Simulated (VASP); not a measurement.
Wanted: the native input for a VASP 6.6.1 run.

```
Task                   : single point
Functional             : revPBE
Potentials or basis    : VASP PAW PBE potentials, release 64 (Fe)
Cutoff                 : 520 eV
k mesh                 : 15 × 15 × 15
Occupations            : fermi-dirac, width 0.1 eV
Spin                   : no spin polarisation
Dipole correction      : no
Further INCAR settings : ALGO = Normal; EDIFF = 1e-06; NBANDS = 10
```

The structure of Fe lies in POSCAR:

```
Fe
1.0
    2.2518618490      0.0000000000      0.0000000000
    0.0000000000      2.2518618490      0.0000000000
    0.0000000000      0.0000000000      2.2518618490
Fe
1
Direct
    0.0000000000      0.0000000000      0.0000000000
```

This cell differs from its parent crystal: volume scaled by 0.96.

These files were run (other wordings do the same):

INCAR

```
SYSTEM = Fe
ALGO = Normal
EDIFF = 1E-6
ENCUT = 520
GGA = RE
ISIF = 2
ISMEAR = -1
LASPH = .True.
LCHARG = .False.
LREAL = .False.
LWAVE = .False.
NBANDS = 10
NELM = 80
PREC = Accurate
SIGMA = 0.1
```

KPOINTS

```
k-points
0
Gamma
  15 15 15
  0 0 0
```

Potentials or basis: VASP PAW PBE potentials, release 64 (Fe).

The run is started by

```bash
$ cat potpaw_PBE.64/Fe/POTCAR > POTCAR
$ mpirun -np 1 vasp_std > vasp.out
```

It gave:

```yaml
Pressure: 7.7 GPa
Band_gap_on_the_k_mesh: zero (band 4 reaches 8.20 eV, above the bottom of band 5 at 5.43 eV)
```

Caveat: the PAW data sets were made with another functional, which shifts forces and pressure a little; the run has no spin polarisation.

It took 7 s on 1 thread of Intel(R) Xeon(R) Platinum 8488C (Sapphire Rapids), with other jobs on the host, peak memory 0.12 GiB.
